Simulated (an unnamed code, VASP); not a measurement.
## Two plane-wave programs on AlGa2P3

The input INCAR:

```
SYSTEM = AlGa2P3
PREC = Accurate ; ENCUT = 500
EDIFF = 1E-7 ; ISMEAR = 0
SIGMA = 0.02 ; LREAL = .False.
LASPH = .True. ; NELM = 120
ALGO = Normal ; ISIF = 3
LWAVE = .False. ; LCHARG = .False.
GGA = PE ; IBRION = 2
NSW = 100 ; EDIFFG = -0.01
GGA_COMPAT = .False. ; NELMIN = 4
```

The input KPOINTS:

```
regular mesh
0
Gamma
  12 12 4
  0 0 0
```

The input POSCAR:

```
AlGa2P3
1.0
    3.8953773489      0.0000000000      0.0000000000
   -1.9476886745      3.3734957415      0.0000000000
    0.0000000000      0.0000000000      9.5253557613
Al Ga P
1 2 3
Direct
    0.3333333333      0.6666666667      0.6669922118
    0.0000000000      0.0000000000      0.0001426861
    0.6666666667      0.3333333333      0.3332706137
    0.0000000000      0.0000000000      0.7492546196
    0.3333333333      0.6666666667      0.4170050790
    0.6666666667      0.3333333333      0.0833347898
```

Input for the unnamed code:

```yaml
crystal:
  lattice:
    - [3.8953773489, 0.0, 0.0]
    - [-1.9476886745, 3.3734957415, 0.0]
    - [0.0, 0.0, 9.5253557613]
  atoms:
    - { symbol: Al, position: [0.3333333333, 0.6666666667, 0.6669922118] }
    - { symbol: Ga, position: [0.0, 0.0, 0.0001426861] }
    - { symbol: Ga, position: [0.6666666667, 0.3333333333, 0.3332706137] }
    - { symbol: P, position: [0.0, 0.0, 0.7492546196] }
    - { symbol: P, position: [0.3333333333, 0.6666666667, 0.417005079] }
    - { symbol: P, position: [0.6666666667, 0.3333333333, 0.0833347898] }
basis:
  ecutwfc: 420
kpoints:
  mp_grid: { grid: [12, 12, 4] }
hamiltonian:
  xc: pbe
scf:
  occupations: { method: gaussian, width: 0.02 }
output:
  forces: true
  stress: true
  eigenvalues: true
relax:
  adjacent_minimum: "off"
  f_tol: 0.01
  max_steps: 80
  cell: { stress_tol: 0.05 }
```

Alike in both runs: task relaxation of cell and atoms; functional PBE; k mesh 12 × 12 × 4; occupations gaussian, width 0.02 eV; no spin polarisation.

```csv
,VASP,unnamed code
version,VASP 6.6.1,unnamed code
potentials or method,"VASP PAW PBE potentials, release 64 (Al, Ga_d, P)","scalar-relativistic, plane waves, PAW"
plane-wave cutoff (eV),500,420
valence electrons in the cell,44,44
```

VASP gave:

```
gap on the k mesh at the Fermi level, each at its own relaxed structure (eV)  : 1.65
relaxed volume (Å³/atom)                                                      : 20.87
relaxed length of the cell vector where the two differ most in proportion (Å) : 9.535
```

Task: What did the unnamed code give for the same quantities?

Result: gap on the k mesh at the Fermi level, each at its own relaxed structure (eV): 1.64; relaxed volume (Å³/atom): 20.87; relaxed length of the cell vector where the two differ most in proportion (Å): 9.540.

Wall times: PBE cell relaxation in the unnamed code, 92 s on one thread of AMD EPYC 7R43 (Zen 3). The times give a sense of scale, and aren't a controlled comparison. The hosts were shared, and the unnamed code was a development build.
